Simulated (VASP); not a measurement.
Write the native input for VASP 6.6.1 that does the following.

```
Task                   : single point
Functional             : PBE
Potentials or basis    : VASP PAW PBE potentials, release 64 (Zr_sv, O)
Cutoff                 : 600 eV
k mesh                 : 6 × 6 × 2
Occupations            : gaussian, width 0.02 eV
Spin                   : no spin polarisation
Dipole correction      : no
Further INCAR settings : ALGO = Normal; EDIFF = 1e-06; NBANDS = 60
```

The structure of ZrO2 lies in POSCAR:

```
ZrO2
1.0
    4.0916665789      0.0000000000      0.0000000000
    0.0000000000      4.0916665789      0.0000000000
    0.0000000000      0.0000000000     10.5646528745
Zr O
4 8
Direct
    0.0000000000      0.0000000000      0.0000000000
    0.0000000000      0.5000000000      0.2500000000
    0.5000000000      0.5000000000      0.5000000000
    0.5000000000      0.0000000000      0.7500000000
    0.5000000000      0.5000000000      0.2965728409
    0.0000000000      0.0000000000      0.2034271591
    0.0000000000      0.5000000000      0.4534271591
    0.0000000000      0.5000000000      0.0465728409
    0.0000000000      0.0000000000      0.7965728409
    0.5000000000      0.5000000000      0.7034271591
    0.5000000000      0.0000000000      0.9534271591
    0.5000000000      0.0000000000      0.5465728409
```

This cell differs from its parent crystal: biaxial strain in the a-b plane: +1.5 %, then relaxed in part.

These files were run (other wordings do the same):

INCAR

```
SYSTEM = ZrO2
  PREC = Accurate
  ENCUT = 600
  EDIFF = 1E-6
  ISMEAR = 0
  SIGMA = 0.02
  LREAL = .FALSE.
  LASPH = .TRUE.
  NELM = 120
  ALGO = Normal
  ISIF = 2
  LWAVE = .FALSE.
  LCHARG = .TRUE.
  GGA = PE
  LELF = .TRUE.
  LVHAR = .TRUE.
  NBANDS = 60
  GGA_COMPAT = .FALSE.
```

KPOINTS

```
regular mesh
0
G
  6 6 2
  0 0 0
```

Potentials or basis: VASP PAW PBE potentials, release 64 (Zr_sv, O).

The run is started by

```sh
$ cat potpaw_PBE.64/Zr_sv/POTCAR potpaw_PBE.64/O/POTCAR > POTCAR
$ mpirun -np 1 vasp_std > vasp.out
```

It gave:

```json
{"Pressure": "-2.3 GPa", "Largest force": "0.007 eV/Å", "Band gap on the k mesh": "3.74 eV"}
```

Caveat: the cell differs from its parent crystal (biaxial strain in the a-b plane: +1.5 %, then relaxed in part).

Wall time 3.3 min on 1 thread of Oxide Virtual Turin-like Processor (shared host), peak memory 0.39 GiB.
